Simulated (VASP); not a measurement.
# P (P3_121) in VASP: relaxation of cell and atoms with PBEsol

Aim: the relaxation of cell and atoms of P with PBEsol.

Program: VASP 6.6.1. These are calculated values, not measurements. Logs are shortened: lines on timing, memory, paths and dates and some standing lists are left out, and cuts for length are marked.

### Step 1. The cell of the first run

Symmetry: P3_121, No. 152, trigonal system. Conventional cell: a = 4.409 Å, b = 4.409 Å, c = 5.002 Å, α = 90.00°, β = 90.00°, γ = 120.00°. P (site symmetry 2) has 2 P at 2.40 Å within 3.2 Å.

### Step 2. Relaxation of cell and atoms, PBEsol

INCAR

```
SYSTEM = P
PREC = Accurate
ENCUT = 600
EDIFF = 1E-7
ISMEAR = 0
SIGMA = 0.1
LREAL = .False.
LASPH = .True.
NELM = 60
ALGO = Normal
ISIF = 3
LWAVE = .False.
LCHARG = .False.
GGA = PS
IBRION = 2
NSW = 90
EDIFFG = -0.04
```

KPOINTS

```
Automatic mesh
0
Gamma
  6 6 4
  0 0 0
```

POSCAR

```
P
1.0
    4.4088059807      0.0000000000      0.0000000000
   -2.2044029904      3.8181379797      0.0000000000
    0.0000000000      0.0000000000      5.0019379694
P
3
Direct
    0.2254000000      0.0000000000      0.3333333333
    0.0000000000      0.2254000000      0.6666666667
    0.7746000000      0.7746000000      0.0000000000
```

Potentials or basis: VASP PAW PBE potentials, release 64 (P).

Command:

```
cat potpaw_PBE.64/P/POTCAR > POTCAR
mpirun -np 1 vasp_std > vasp.out
```

OUTCAR:

```text
SYSTEM = P
   PREC = Accurate
   ENCUT = 600
   EDIFF = 1E-7
   ISMEAR = 0
   LREAL = .False.
   LASPH = .True.
   NELM = 60
   ISIF = 3
   GGA = PS
   IBRION = 2
   NSW = 90
   EDIFFG = -0.04

 ion  position               nearest neighbor table
   1  0.225  0.000  0.333-   3 2.40   2 2.40
   2  0.000  0.225  0.667-   3 2.40   1 2.40
   3  0.775  0.775  0.000-   1 2.40   2 2.40

  LATTYP: Found a hexagonal cell.
 ALAT       =     4.4088059807
 C/A-ratio  =     1.1345334749

  Lattice vectors:

 A1 = (   4.4088059807,   0.0000000000,   0.0000000000)
 A2 = (  -2.2044029904,   3.8181379797,   0.0000000000)
 A3 = (   0.0000000000,   0.0000000000,   5.0019379694)

Analysis of symmetry for initial positions (statically):
=====================================================================
 Subroutine PRICEL returns:
 Original cell was already a primitive cell.

 Routine SETGRP: Setting up the symmetry group for a
 hexagonal supercell.

 Subroutine GETGRP returns: Found  6 space group operations
 (whereof  2 operations were pure point group operations)
 out of a pool of 24 trial point group operations.

The static configuration has the point symmetry C_2 .
 The point group associated with its full space group is D_3 .

Analysis of symmetry for dynamics (positions and initial velocities):
=====================================================================
 Subroutine PRICEL returns:
 Original cell was already a primitive cell.

 Routine SETGRP: Setting up the symmetry group for a
 hexagonal supercell.

 Subroutine GETGRP returns: Found  6 space group operations
 (whereof  2 operations were pure point group operations)
 out of a pool of 24 trial point group operations.

The dynamic configuration has the point symmetry C_2 .
 The point group associated with its full space group is D_3 .

 Subroutine INISYM returns: Found  6 space group operations
 (whereof  2 operations are pure point group operations),
 and found     1 'primitive' translations

----------------------------------------------------------------------------------------

                                     Primitive cell

  volume of cell :      84.1998

  direct lattice vectors                    reciprocal lattice vectors
     4.408805981  0.000000000  0.000000000     0.226818781  0.130953885  0.000000000
    -2.204402990  3.818137980  0.000000000     0.000000000  0.261907769  0.000000000
     0.000000000  0.000000000  5.001937969     0.000000000  0.000000000  0.199922511

  length of vectors
     4.408805981  4.408805981  5.001937969     0.261907769  0.261907769  0.199922511

  position of ions in fractional coordinates (direct lattice)
     0.225400000  0.000000000  0.333333333
     0.000000000  0.225400000  0.666666667
     0.774600000  0.774600000  0.000000000

  ion indices of the primitive-cell ions
   primitive index   ion index
                 1           1
                 2           2
                 3           3

----------------------------------------------------------------------------------------

 KPOINTS: Automatic mesh

Automatic generation of k-mesh.
 Grid dimensions read from file:
 generate k-points for:    6    6    4

 Generating k-lattice:

  Cartesian coordinates                     Fractional coordinates (reciprocal lattice)
     0.037803130  0.021825647  0.000000000     0.166666667  0.000000000  0.000000000
     0.000000000  0.043651295  0.000000000     0.000000000  0.166666667  0.000000000
     0.000000000  0.000000000  0.049980628     0.000000000  0.000000000  0.250000000

  Length of vectors
     0.043651295  0.043651295  0.049980628

  Shift w.r.t. Gamma in fractional coordinates (k-lattice)
     0.000000000  0.000000000  0.000000000

 Subroutine IBZKPT returns following result:
 ===========================================

 Found     24 irreducible k-points:

 Following reciprocal coordinates:
            Coordinates               Weight
  0.000000  0.000000  0.000000      1.000000
  0.166667 -0.000000  0.000000      6.000000
  0.333333  0.000000  0.000000      6.000000
  0.500000 -0.000000  0.000000      3.000000
  0.166667  0.166667  0.000000      6.000000
  0.333333  0.166667  0.000000     12.000000
[... 16 lines left out ...]
  0.333333  0.166667  0.500000     12.000000
  0.333333  0.333333  0.500000      2.000000
   k-points           NKPTS =     24   k-points in BZ     NKDIM =     24   number of bands    NBANDS=     11
   number of dos      NEDOS =    301   number of ions     NIONS =      3
   total plane-waves  NPLWV =  51840
   dimension x,y,z NGX =    36 NGY =   36 NGZ =   40
   dimension x,y,z NGXF=    72 NGYF=   72 NGZF=   80
   ions per type =               3
   NGX,Y,Z   is equivalent  to a cutoff of  13.57, 13.57, 13.29 a.u.
   NGXF,Y,Z  is equivalent  to a cutoff of  27.15, 27.15, 26.59 a.u.
 SYSTEM =  P
   PREC   = accura    normal or accurate (medium, high low for compatibility)
   ISTART =      0    job   : 0-new  1-cont  2-samecut
   ICHARG =      2    charge: 1-file 2-atom 10-const
   ISPIN  =      1    spin polarized calculation?
   LNONCOLLINEAR =      F non collinear calculations
   LSORBIT =      F    spin-orbit coupling
   LASPH  =      T    aspherical Exc in radial PAW
   ENCUT  =  600.0 eV  44.10 Ry    6.64 a.u.   8.81  8.81  9.99*2*pi/ulx,y,z
   NELM   =     60;   NELMIN=  2; NELMDL= -5     # of ELM steps
   EDIFF  = 0.1E-06   stopping-criterion for ELM
   LREAL  =      F    real-space projection
   EDIFFG = -.4E-01   stopping-criterion for IOM
   NSW    =     90    number of steps for IOM
   IBRION =      2    ionic relax: 0-MD 1-quasi-New 2-CG
   NFREE  =      1    steps in history (QN), initial steepest desc. (CG)
   ISIF   =      3    stress and relaxation
   ISYM   =      2    0-nonsym 1-usesym 2-fastsym
   POTIM  = 0.5000    time-step for ionic-motion
   TEBEG  =    0.0;   TEEND  =   0.0 temperature during run
   PSTRESS=    0.0 pullay stress
   NELECT =      15.0000    total number of electrons
   NUPDOWN=      -1.0000    fix difference up-down
   EMIN   =  10.00;   EMAX   =-10.00  energy-range for DOS
   EFERMI =   0.00;   METHOD = LEGACY
   ISMEAR =     0;   SIGMA  =   0.10  broadening in eV -4-tet -1-fermi 0-gaus
   EFERMI_NEDOS =   21; number of points for ismear=-14 and -15
   IALGO  =     38    algorithm
   IMIX   =      4    mixing-type and parameters
     AMIX     =   0.40;   BMIX     =  1.00
     AMIX_MAG =   1.60;   BMIX_MAG =  1.00
  volume/ion in A,a.u.               =      28.07       189.40
  Fermi-wavevector in a.u.,A,eV,Ry     =   0.921160  1.740739 11.545023  0.848535
  Thomas-Fermi vector in A             =   2.046545
   LORBIT       =      0    0 simple, 1 ext, 2 COOP (PROOUT), +10 PAW based schemes
   GGA     = PS    functional components
   LHFCALC =     F    Hartree Fock is set to
   AEXX    =    0.0000 exact exchange contribution
   IVDW    =     0    specifies the selected vdW correction
   LEPSILON=     F    determine dielectric tensor
   LRPA    =     F    only Hartree local field effects (RPA)
 conjugate gradient relaxation of ions
 non-spin polarized calculation
 Gauss-broadening in eV      SIGMA  =   0.10
  energy-cutoff  :      600.00
  volume of cell :       84.20
 maximum number of plane-waves:      2836
 NGX is ok and might be reduce to    36

--------------------------------------- Ionic step        1  -------------------------------------------

 number of electron      14.9999999 magnetization

 Free energy of the ion-electron system (eV)
  ---------------------------------------------------
  ext. energy  EPLUGINS =         0.00000000
  ---------------------------------------------------
  free energy    TOTEN  =       -14.09513850 eV

  energy without entropy =      -14.07377503  energy(sigma->0) =      -14.08445677

 E-fermi :   2.1265     XC(G=0):  -8.5098

 val. band max:        2.1012343031   @ k =   0.5000  -0.0000   0.5000
 cond. band min:       2.1696120548   @ k =   0.3333   0.0000   0.5000
 fundamental gap:      0.0683777517
 Fermi energy:         2.1265427570

 k-point     1 :       0.0000    0.0000    0.0000
  band No.  band energies     occupation
      1     -10.0538      2.00000
      2      -5.8699      2.00000
      3      -5.8699      2.00000
      4      -0.0012      2.00000
      5       0.3326      2.00000
      6       0.3326      2.00000
      7       1.4058      2.00000
      8       1.4058      2.00000
      9       3.0802      0.00000
     10       5.3829      0.00000
     11       5.4667      0.00000
[... 424 lines left out ...]
  FREE ENERGIE OF THE ION-ELECTRON SYSTEM (eV)
  ---------------------------------------------------
  free  energy   TOTEN  =       -15.3424411039 eV

  energy  without entropy=      -15.3310736246  energy(sigma->0) =      -15.33675736

 E-fermi :   4.8176     XC(G=0):  -9.6658

 val. band max:        4.7952124147   @ k =   0.3333   0.1667   0.2500
 cond. band min:       4.8260380356   @ k =   0.3333   0.0000   0.5000
 fundamental gap:      0.0308256210
 Fermi energy:         4.8176097831

 k-point     1 :       0.0000    0.0000    0.0000
  band No.  band energies     occupation
      1      -9.5129      2.00000
      2      -3.5822      2.00000
      3      -3.5822      2.00000
      4       1.6494      2.00000
      5       2.8609      2.00000
      6       2.8609      2.00000
      7       3.3960      2.00000
      8       3.3960      2.00000
      9       6.1527      0.00000
     10       8.5284      0.00000
     11       9.5727      0.00000
[... 309 lines left out ...]
 k-point    24 :       0.3333    0.3333    0.5000
  band No.  band energies     occupation
      1      -7.0453      2.00000
      2      -7.0453      2.00000
      3      -2.3319      2.00000
      4      -0.6010      2.00000
      5       0.1145      2.00000
      6       0.1145      2.00000
      7       5.4242      0.00000
      8       6.7285      0.00000
      9       6.7285      0.00000
     10       9.3336      0.00000
     11       9.8064      0.00000

 E-fermi :   9.9153     XC(G=0): -11.4607

 val. band max:        9.9026621433   @ k =   0.3333   0.3333   0.2500
 cond. band min:      10.0617898675   @ k =   0.0000   0.0000   0.5000
 fundamental gap:      0.1591277242
 Fermi energy:         9.9152953257

 k-point     1 :       0.0000    0.0000    0.0000
  band No.  band energies     occupation
      1      -6.8424      2.00000
      2       0.3382      2.00000
      3       0.3382      2.00000
      4       7.7750      2.00000
      5       7.9805      2.00000
      6       7.9805      2.00000
      7       8.1932      2.00000
      8      11.0842      0.00000
      9      11.0842      0.00000
     10      14.9068      0.00000
     11      14.9068      0.00000
[... 309 lines left out ...]
 k-point    24 :       0.3333    0.3333    0.5000
  band No.  band energies     occupation
      1      -1.1489      2.00000
      2      -1.1489      2.00000
      3      -0.9454      2.00000
      4       2.1526      2.00000
      5       2.1526      2.00000
      6       2.2042      2.00000
      7      12.2616      0.00000
      8      12.5261      0.00000
      9      12.5261      0.00000
     10      15.0292      0.00000
     11      15.0292      0.00000

[... ionic steps 4 to 22 ...]

--------------------------------------- Ionic step       23  -------------------------------------------

 number of electron      15.0000000 magnetization

------------------------ aborting loop because EDIFF is reached ----------------------------------------

  FORCE on cell =-STRESS in cart. coord.  units (eV):
  Direction    XX          YY          ZZ          XY          YZ          ZX
  --------------------------------------------------------------------------------------
  -------------------------------------------------------------------------------------
  Total        0.1630831      0.1630831      0.1157306     -0.0000000      0.0000000      0.0000000
  in kB        6.1590756      6.1590756      4.3707380     -0.0000000      0.0000000      0.0000000
  external PRESSURE =       5.5629631 kB  Pullay stress =       0.0000000 kB
[... 59 lines left out ...]
  energy  without entropy=      -17.2709371333  energy(sigma->0) =      -17.27472481

--------------------------------------- Ionic step       25  -------------------------------------------

 number of electron      15.0000000 magnetization

 Free energy of the ion-electron system (eV)
  ---------------------------------------------------
  ext. energy  EPLUGINS =         0.00000000
  ---------------------------------------------------
  free energy    TOTEN  =       -17.27891097 eV

  energy without entropy =      -17.27134562  energy(sigma->0) =      -17.27512829

 E-fermi :  10.0281     XC(G=0): -11.4929

 val. band max:       10.0052046877   @ k =   0.3333   0.3333   0.2500
 cond. band min:      10.2330304743   @ k =   0.0000   0.3333   0.2500
 fundamental gap:      0.2278257866
 Fermi energy:        10.0280766629

 k-point     1 :       0.0000    0.0000    0.0000
  band No.  band energies     occupation
      1      -6.8086      2.00000
      2       0.4897      2.00000
      3       0.4897      2.00000
      4       7.9913      2.00000
      5       8.0097      2.00000
      6       8.0097      2.00000
      7       8.0282      2.00000
      8      11.1497      0.00000
      9      11.1497      0.00000
     10      15.0810      0.00000
     11      15.0810      0.00000
[... 350 lines left out ...]
  FREE ENERGIE OF THE ION-ELECTRON SYSTEM (eV)
  ---------------------------------------------------
  free  energy   TOTEN  =       -17.2789109658 eV

  energy  without entropy=      -17.2713456183  energy(sigma->0) =      -17.27512829

 reached required accuracy - stopping structural energy minimisation
```

Run time: 3.2 min. Hardware: 1 thread of Intel Xeon 8481C, shared host; peak memory 0.23 GiB.

What came out:

```yaml
Free_energy: -17.2789 eV
Relaxed_volume: 14.18 Å³/atom
Relaxed_cell: a = 3.397 Å, b = 3.397 Å, c = 4.255 Å, α = 90.00°, β = 90.00°, γ = 120.00°
Space_group_after_relaxing_to_0.1_Å: Pm-3m (No. 221)
Energy_gained_by_relaxing: 1061.3 meV/atom
Ionic_steps: 25
Pressure_after_relaxing: 0.2 GPa
Largest_force_after_relaxing: 0.013 eV/Å
Band_gap_on_the_k_mesh: zero (an odd number of electrons rules out a gap without spin polarisation)
```

Forces on the atoms (eV/Å):
```
P    0.013  0.000  0.000
P   -0.007  0.012  0.000
P   -0.007 -0.012  0.000
```

Stress tensor (GPa, compression positive):
```
0.23 0.00 0.00
0.00 0.23 0.00
0.00 0.00 0.15
```

Step by step:
```tsv
step	energy change (eV)	largest force (eV/Å)	pressure (GPa)	volume (Å³)
1	0.0000	1.8267	-12.86	84.20
2	-0.9714	2.9143	9.21	59.54
3	-1.2473	0.6743	-2.08	65.81
4	-1.2479	0.7670	-1.64	65.47
5	-1.3580	0.7122	-2.11	62.54
6	-1.7530	1.1396	-2.19	54.25
7	-2.6823	2.0853	14.54	39.79
8	-2.2877	1.2190	39.43	34.92
9	-2.6587	2.0722	17.36	39.09
10	-2.6845	1.9456	17.96	38.85
11	-2.7336	1.5598	20.13	38.11
12	-2.6975	0.7705	26.05	36.67
13	-2.7398	1.2996	21.57	37.63
14	-2.7878	1.2210	20.16	37.92
15	-2.9122	1.0009	15.35	38.79
16	-3.0810	0.7106	7.74	40.58
17	-3.1474	0.2132	-4.76	44.32
18	-3.1623	0.3311	-1.73	43.23
19	-3.1624	0.3453	-1.36	43.11
20	-3.1661	0.3152	-1.21	43.04
21	-3.1751	0.2219	-0.72	42.86
22	-3.1832	0.0457	0.39	42.48
23	-3.1834	0.0275	0.56	42.42
24	-3.1834	0.0230	0.60	42.41
25	-3.1838	0.0134	0.20	42.53
```

Final structure:
```
CELL_PARAMETERS angstrom
3.39744 0.00000 0.00000
-1.69872 2.94227 0.00000
0.00000 0.00000 4.25508
ATOMIC_POSITIONS crystal
P 0.33270 0.00000 0.33333
P 0.00000 0.33270 0.66667
P 0.66730 0.66730 0.00000
```

Levels at points of the mesh, in eV from the Fermi level:
```
           k point  band 4  band 5  band 6  band 7  band 8  band 9  band 10  band 11
(0.00, 0.00, 0.00)   -2.04   -2.02   -2.02   -2.00    1.12    1.12     5.05     5.05
(0.50, 0.00, 0.00)   -5.60   -5.32   -4.82   -4.81    0.67    1.50     1.50     3.72
(0.00, 0.00, 0.50)   -2.11   -2.11   -1.39    0.23    0.24    0.24     0.26     2.86
(0.50, 0.00, 0.50)   -9.00   -3.56   -3.56   -2.29   -2.29    4.09     4.10     6.45
```

Caveat: the volume moved by over 15 % at a fixed basis, so the end points are rough; the PAW data sets were made with another functional, which shifts forces and pressure a little; an odd number of electrons without spin polarisation forces a metal; a magnetic or distorted state may lie lower.

The gap in the log of VASP goes by the Fermi energy; the results here count the filled bands.